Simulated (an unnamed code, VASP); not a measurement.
## One calculation of Mg2Se, two programs

Contents of INCAR:

```
SYSTEM = Mg2Se
  PREC = Accurate
  ENCUT = 600
  EDIFF = 1E-6
  ISMEAR = 0
  SIGMA = 0.01
  LREAL = .FALSE.
  LASPH = .TRUE.
  NELM = 60
  ALGO = Normal
  ISIF = 3
  LWAVE = .FALSE.
  LCHARG = .FALSE.
  GGA = PE
  IBRION = 2
  NSW = 80
  EDIFFG = -0.01
```

KPOINTS

```
regular mesh
0
G
  10 10 10
  0 0 0
```

Contents of POSCAR:

```
Mg2Se
1.0
    0.0000000000      3.3752840368      3.3752840368
    3.3752840368      0.0000000000      3.3752840368
    3.3752840368      3.3752840368      0.0000000000
Mg Se
2 1
Direct
    0.7500000000      0.7500000000      0.7500000000
    0.5000000000      0.5000000000      0.5000000000
    0.0000000000      0.0000000000      0.0000000000
```

Input for the unnamed code:

```yaml
crystal:
  lattice:
    - [0.0, 3.3752840368, 3.3752840368]
    - [3.3752840368, 0.0, 3.3752840368]
    - [3.3752840368, 3.3752840368, 0.0]
  atoms:
    - { symbol: Mg, position: [0.75, 0.75, 0.75] }
    - { symbol: Mg, position: [0.5, 0.5, 0.5] }
    - { symbol: Se, position: [0.0, 0.0, 0.0] }
basis:
  ecutwfc: 420
kpoints:
  mp_grid: { grid: [10, 10, 10] }
hamiltonian:
  xc: pbe
scf:
  occupations: { method: gaussian, width: 0.01 }
output:
  forces: true
  stress: true
  eigenvalues: true
relax:
  adjacent_minimum: "off"
  f_tol: 0.01
  max_steps: 60
  cell: { stress_tol: 0.1 }
```

Alike in both runs: task relaxation of cell and atoms; functional PBE; k mesh 10 × 10 × 10; occupations gaussian, width 0.01 eV; no spin polarisation.

|  | VASP | unnamed code |
| --- | --- | --- |
| version | VASP 6.6.1 | unnamed code |
| potentials or method | VASP PAW PBE potentials, release 64 (Mg, Se), cutoff 600 eV | scalar-relativistic, plane waves, PAW |
| valence electrons in the cell | 10 | 36 |

```tsv
	VASP	unnamed code	unnamed code less VASP
gap on the k mesh at the Fermi level, each at its own relaxed structure (eV)	0.39	0.39	-0.001
relaxed volume (Å³/atom)	25.64	25.64	0.000
relaxed cell length with the largest relative difference (Å)	4.773	4.773	0.0000
```

VASP's potentials hold 10 valence electrons a cell and the unnamed code's 36, so a difference there can come from the potentials and not from the codes.

Noted on VASP's run: the relaxation stopped at its first step, so nothing moved.
